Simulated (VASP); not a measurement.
# CdSe (F-43m) in VASP: single point with r2SCAN

Aim: the single point of CdSe with r2SCAN.

Program: VASP 6.6.1. These are calculated values, not measurements. Logs are shortened: lines on timing, memory, paths and dates and some standing lists are left out, and cuts for length are marked.

### Step 1. The cell of the first run

Symmetry: F-43m, No. 216, cubic system. The conventional cell has a = 6.134 Å, b = 6.134 Å, c = 6.134 Å, α = 90.00°, β = 90.00°, γ = 90.00°. Cd (site symmetry -43m) has 4 Se at 2.66 Å within 3.5 Å. Se (site symmetry -43m) has 4 Cd at 2.66 Å within 3.5 Å.

### Step 2. Single point, r2SCAN

The input, POSCAR:

```
CdSe
1.0
    0.0000000000      3.0668834126      3.0668834126
    3.0668834126      0.0000000000      3.0668834126
    3.0668834126      3.0668834126      0.0000000000
Cd Se
1 1
Direct
    0.0000000000      0.0000000000      0.0000000000
    0.2500000000      0.2500000000      0.2500000000
```

The input, INCAR.step1:

```
PREC = Accurate
ENCUT = 550
ISMEAR = 0
SIGMA = 0.01
LREAL = False
LASPH = True
NELM = 120
NBANDS = 16
GGA = PE
ALGO = Normal
EDIFF = 1E-5
LWAVE = True
LCHARG = False
GGA_COMPAT = False
```

The input, INCAR.step2:

```
PREC = Accurate
ENCUT = 550
EDIFF = 1E-6
ISMEAR = 0
SIGMA = 0.01
LREAL = False
LASPH = True
NELM = 120
ALGO = Normal
ISIF = 2
LWAVE = False
LCHARG = False
METAGGA = R2SCAN
LMIXTAU = True
NBANDS = 16
ISTART = 1
GGA_COMPAT = False
```

The input, KPOINTS:

```
regular mesh
0
Gamma
  6 6 6
```

Potentials or basis: VASP PAW PBE potentials, release 64 (Cd, Se).

The run is started by

```
$ cat potpaw_PBE.64/Cd/POTCAR potpaw_PBE.64/Se/POTCAR > POTCAR
$ cp INCAR.step1 INCAR
$ mpirun -np 1 vasp_std > vasp.out
$ cp INCAR.step2 INCAR
$ mpirun -np 1 vasp_std > vasp.out
```

OUTCAR:

```text
PREC = Accurate
   ENCUT = 550
   EDIFF = 1E-6
   ISMEAR = 0
   LREAL = False
   LASPH = True
   NELM = 120
   ISIF = 2
   METAGGA = R2SCAN
   ISTART = 1

 ion  position               nearest neighbor table
   1  0.000  0.000  0.000-   2 2.66   2 2.66   2 2.66   2 2.66
   2  0.250  0.250  0.250-   1 2.66   1 2.66   1 2.66   1 2.66

  LATTYP: Found a face centered cubic cell.
 ALAT       =     6.1337668252

  Lattice vectors:

 A1 = (   0.0000000000,   3.0668834126,   3.0668834126)
 A2 = (   3.0668834126,   0.0000000000,   3.0668834126)
 A3 = (   3.0668834126,   3.0668834126,   0.0000000000)

Analysis of symmetry for initial positions (statically):
=====================================================================
 Subroutine PRICEL returns:
 Original cell was already a primitive cell.

 Routine SETGRP: Setting up the symmetry group for a
 face centered cubic supercell.

 Subroutine GETGRP returns: Found 24 space group operations
 (whereof 24 operations were pure point group operations)
 out of a pool of 48 trial point group operations.

The static configuration has the point symmetry T_d .

Analysis of symmetry for dynamics (positions and initial velocities):
=====================================================================
 Subroutine PRICEL returns:
 Original cell was already a primitive cell.

 Routine SETGRP: Setting up the symmetry group for a
 face centered cubic supercell.

 Subroutine GETGRP returns: Found 24 space group operations
 (whereof 24 operations were pure point group operations)
 out of a pool of 48 trial point group operations.

The dynamic configuration has the point symmetry T_d .

 Subroutine INISYM returns: Found 24 space group operations
 (whereof 24 operations are pure point group operations),
 and found     1 'primitive' translations

----------------------------------------------------------------------------------------

                                     Primitive cell

  volume of cell :      57.6928

  direct lattice vectors                    reciprocal lattice vectors
     0.000000000  3.066883413  3.066883413    -0.163031955  0.163031955  0.163031955
     3.066883413  0.000000000  3.066883413     0.163031955 -0.163031955  0.163031955
     3.066883413  3.066883413  0.000000000     0.163031955  0.163031955 -0.163031955

  length of vectors
     4.337228116  4.337228116  4.337228116     0.282379630  0.282379630  0.282379630

  position of ions in fractional coordinates (direct lattice)
     0.000000000  0.000000000  0.000000000
     0.250000000  0.250000000  0.250000000

  ion indices of the primitive-cell ions
   primitive index   ion index
                 1           1
                 2           2

----------------------------------------------------------------------------------------

 KPOINTS: regular mesh

Automatic generation of k-mesh.
 Grid dimensions read from file:
 generate k-points for:    6    6    6

 Generating k-lattice:

  Cartesian coordinates                     Fractional coordinates (reciprocal lattice)
    -0.027171993  0.027171993  0.027171993     0.166666667  0.000000000  0.000000000
     0.027171993 -0.027171993  0.027171993     0.000000000  0.166666667  0.000000000
     0.027171993  0.027171993 -0.027171993     0.000000000  0.000000000  0.166666667

  Length of vectors
     0.047063272  0.047063272  0.047063272

  Shift w.r.t. Gamma in fractional coordinates (k-lattice)
     0.000000000  0.000000000  0.000000000

 Subroutine IBZKPT returns following result:
 ===========================================

 Found     16 irreducible k-points:

 Following reciprocal coordinates:
            Coordinates               Weight
  0.000000  0.000000  0.000000      1.000000
  0.166667  0.000000  0.000000      8.000000
  0.333333  0.000000  0.000000      8.000000
  0.500000  0.000000  0.000000      4.000000
  0.166667  0.166667  0.000000      6.000000
  0.333333  0.166667  0.000000     24.000000
[... 8 lines left out ...]
 -0.333333  0.333333  0.166667     24.000000
 -0.333333  0.500000  0.166667     12.000000
   k-points           NKPTS =     16   k-points in BZ     NKDIM =     16   number of bands    NBANDS=     16
   number of dos      NEDOS =    301   number of ions     NIONS =      2
   total plane-waves  NPLWV =  46656
   dimension x,y,z NGX =    36 NGY =   36 NGZ =   36
   dimension x,y,z NGXF=    72 NGYF=   72 NGZF=   72
   ions per type =               1   1
   NGX,Y,Z   is equivalent  to a cutoff of  13.80, 13.80, 13.80 a.u.
   NGXF,Y,Z  is equivalent  to a cutoff of  27.60, 27.60, 27.60 a.u.
 SYSTEM =  unknown system
   PREC   = accura    normal or accurate (medium, high low for compatibility)
   ISTART =      1    job   : 0-new  1-cont  2-samecut
   ICHARG =      0    charge: 1-file 2-atom 10-const
   ISPIN  =      1    spin polarized calculation?
   LNONCOLLINEAR =      F non collinear calculations
   LSORBIT =      F    spin-orbit coupling
   LASPH  =      T    aspherical Exc in radial PAW
   ENCUT  =  550.0 eV  40.42 Ry    6.36 a.u.   8.29  8.29  8.29*2*pi/ulx,y,z
   NELM   =    120;   NELMIN=  2; NELMDL=  0     # of ELM steps
   EDIFF  = 0.1E-05   stopping-criterion for ELM
   LREAL  =      F    real-space projection
   EDIFFG = 0.1E-04   stopping-criterion for IOM
   NSW    =      0    number of steps for IOM
   IBRION =     -1    ionic relax: 0-MD 1-quasi-New 2-CG
   NFREE  =      0    steps in history (QN), initial steepest desc. (CG)
   ISIF   =      2    stress and relaxation
   ISYM   =      2    0-nonsym 1-usesym 2-fastsym
   POTIM  = 0.5000    time-step for ionic-motion
   TEBEG  =    0.0;   TEEND  =   0.0 temperature during run
   PSTRESS=    0.0 pullay stress
   NELECT =      18.0000    total number of electrons
   NUPDOWN=      -1.0000    fix difference up-down
   EMIN   =  10.00;   EMAX   =-10.00  energy-range for DOS
   EFERMI =   0.00;   METHOD = LEGACY
   ISMEAR =     0;   SIGMA  =   0.01  broadening in eV -4-tet -1-fermi 0-gaus
   EFERMI_NEDOS =   21; number of points for ismear=-14 and -15
   IALGO  =     38    algorithm
   IMIX   =      4    mixing-type and parameters
     AMIX     =   0.40;   BMIX     =  1.00
     AMIX_MAG =   1.60;   BMIX_MAG =  1.00
  volume/ion in A,a.u.               =      28.85       194.67
  Fermi-wavevector in a.u.,A,eV,Ry     =   1.110346  2.098250 16.774196  1.232869
  Thomas-Fermi vector in A             =   2.246897
   LORBIT       =      0    0 simple, 1 ext, 2 COOP (PROOUT), +10 PAW based schemes
   METAGGA = R2SCAN    functional components
   LHFCALC =     F    Hartree Fock is set to
   AEXX    =    0.0000 exact exchange contribution
   IVDW    =     0    specifies the selected vdW correction
   LEPSILON=     F    determine dielectric tensor
   LRPA    =     F    only Hartree local field effects (RPA)
 non-spin polarized calculation
 Gauss-broadening in eV      SIGMA  =   0.01
  energy-cutoff  :      550.00
  volume of cell :       57.69
 maximum number of plane-waves:      1711
 NGX is ok and might be reduce to    36

 number of electron      17.9999997 magnetization

 Free energy of the ion-electron system (eV)
  ---------------------------------------------------
  ext. energy  EPLUGINS =         0.00000000
  ---------------------------------------------------
  free energy    TOTEN  =       -35.91304011 eV

  energy without entropy =      -35.91304011  energy(sigma->0) =      -35.91304011

 E-fermi :   0.5485     XC(G=0):  -9.3064

 val. band max:        0.4472731888   @ k =   0.0000   0.0000   0.0000
 cond. band min:       1.4753307107   @ k =   0.0000   0.0000   0.0000
 fundamental gap:      1.0280575219
 Fermi energy:         0.5484915380

 k-point     1 :       0.0000    0.0000    0.0000
  band No.  band energies     occupation
      1     -12.4284      2.00000
      2      -7.6405      2.00000
      3      -7.6405      2.00000
      4      -7.6405      2.00000
      5      -7.2671      2.00000
      6      -7.2671      2.00000
[... 8 lines left out ...]
     15      12.0394      0.00000
     16      12.0394      0.00000

 k-point     2 :       0.1667    0.0000    0.0000
  band No.  band energies     occupation
      1     -12.3400      2.00000
      2      -7.6122      2.00000
      3      -7.6122      2.00000
      4      -7.5486      2.00000
      5      -7.2677      2.00000
      6      -7.2677      2.00000
[... 8 lines left out ...]
     15      11.0466      0.00000
     16      11.4076      0.00000

 k-point     3 :       0.3333    0.0000    0.0000
  band No.  band energies     occupation
      1     -12.1606      2.00000
      2      -7.5644      2.00000
      3      -7.5644      2.00000
      4      -7.2575      2.00000
      5      -7.2575      2.00000
      6      -7.2474      2.00000
[... 8 lines left out ...]
     15      11.5181      0.00000
     16      11.5181      0.00000

 k-point     4 :       0.5000    0.0000    0.0000
  band No.  band energies     occupation
      1     -12.0702      2.00000
      2      -7.5465      2.00000
      3      -7.5465      2.00000
      4      -7.2450      2.00000
      5      -7.2450      2.00000
      6      -6.9814      2.00000
[... 8 lines left out ...]
     15      13.1706      0.00000
     16      13.1706      0.00000
[... 172 lines left out ...]
 k-point    14 :       0.5000    0.3333    0.1667
  band No.  band energies     occupation
      1     -12.0447      2.00000
      2      -7.4953      2.00000
      3      -7.4862      2.00000
      4      -7.3306      2.00000
      5      -7.2415      2.00000
      6      -7.0325      2.00000
[... 8 lines left out ...]
     15      13.1643      0.00000
     16      14.1266      0.00000

 k-point    15 :      -0.3333    0.3333    0.1667
  band No.  band energies     occupation
      1     -11.9864      2.00000
      2      -7.4857      2.00000
      3      -7.4618      2.00000
      4      -7.2968      2.00000
      5      -7.2560      2.00000
      6      -6.8521      2.00000
[... 8 lines left out ...]
     15      12.8914      0.00000
     16      14.0361      0.00000

 k-point    16 :      -0.3333    0.5000    0.1667
  band No.  band energies     occupation
      1     -11.9580      2.00000
      2      -7.4498      2.00000
      3      -7.4354      2.00000
      4      -7.3294      2.00000
      5      -7.2402      2.00000
      6      -6.8264      2.00000
[... 8 lines left out ...]
     15      13.8398      0.00000
     16      14.0000      0.00000

------------------------ aborting loop because EDIFF is reached ----------------------------------------

  FORCE on cell =-STRESS in cart. coord.  units (eV):
  Direction    XX          YY          ZZ          XY          YZ          ZX
  --------------------------------------------------------------------------------------
  -------------------------------------------------------------------------------------
  Total        0.0802894      0.0802894      0.0802894      0.0000000      0.0000000      0.0000000
  in kB        2.2297037      2.2297037      2.2297037      0.0000000      0.0000000      0.0000000
  external PRESSURE =       2.2297037 kB  Pullay stress =       0.0000000 kB

 VOLUME and BASIS-vectors are now :
 -----------------------------------------------------------------------------
  energy-cutoff  :      550.00
  volume of cell :       57.69
      direct lattice vectors                 reciprocal lattice vectors
     0.000000000  3.066883413  3.066883413    -0.163031955  0.163031955  0.163031955
     3.066883413  0.000000000  3.066883413     0.163031955 -0.163031955  0.163031955
     3.066883413  3.066883413  0.000000000     0.163031955  0.163031955 -0.163031955

 POSITION                                       TOTAL-FORCE (eV/Angst)
 -----------------------------------------------------------------------------------
      0.00000      0.00000      0.00000         0.000000      0.000000      0.000000
      1.53344      1.53344      1.53344        -0.000000     -0.000000     -0.000000
 -----------------------------------------------------------------------------------
    total drift:                                0.000000      0.000000      0.000000

  FREE ENERGIE OF THE ION-ELECTRON SYSTEM (eV)
  ---------------------------------------------------
  free  energy   TOTEN  =       -35.9130401050 eV

  energy  without entropy=      -35.9130401050  energy(sigma->0) =      -35.91304011
```

Run time: 80 s. Hardware: 1 thread of Intel Xeon 8481C, shared host; peak memory 0.22 GiB.

Results:

| Quantity | Value |
| --- | --- |
| Free energy | -35.9130 eV |
| Pressure | 0.2 GPa |
| Band gap on the k mesh | 1.03 eV |

Caveat: the PAW data sets were made with another functional, which shifts forces and pressure a little.
